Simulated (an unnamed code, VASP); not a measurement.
# One calculation of Cs, two programs

```
Cs
1.0
     5.33569    0.00000    0.00000
    -2.66785    4.62085    0.00000
     0.00000    0.00000   17.48490
Cs
4
Cartesian
  -2.6678 4.6208 0.0000
  -2.6678 4.6208 8.7425
  0.0000 3.0806 4.3712
  2.6678 1.5403 13.1137
```

Alike in both runs: task single point; functional LDA; k mesh 8 × 8 × 3; occupations fermi-dirac, width 0.1 eV; no spin polarisation.

```csv
,VASP,unnamed code
version,VASP 6.6.1,unnamed code
potentials or method,"VASP PAW LDA potentials, release 64 (Cs_sv)","plane waves (420 eV) with PAW, scalar-relativistic"
plane-wave cutoff (eV),520,420
valence electrons in the cell,36,36
```

|  | VASP | unnamed code | unnamed code less VASP |
| --- | --- | --- | --- |
| pressure (GPa) | -0.2 | -0.2 | +0.01 |

The unnamed code warns that its potentials were made for another functional, while VASP's fit it. LDA's correlation is that of Perdew and Zunger in VASP and of Perdew and Wang (1992) in the unnamed code.

Spin-orbit coupling is off throughout.
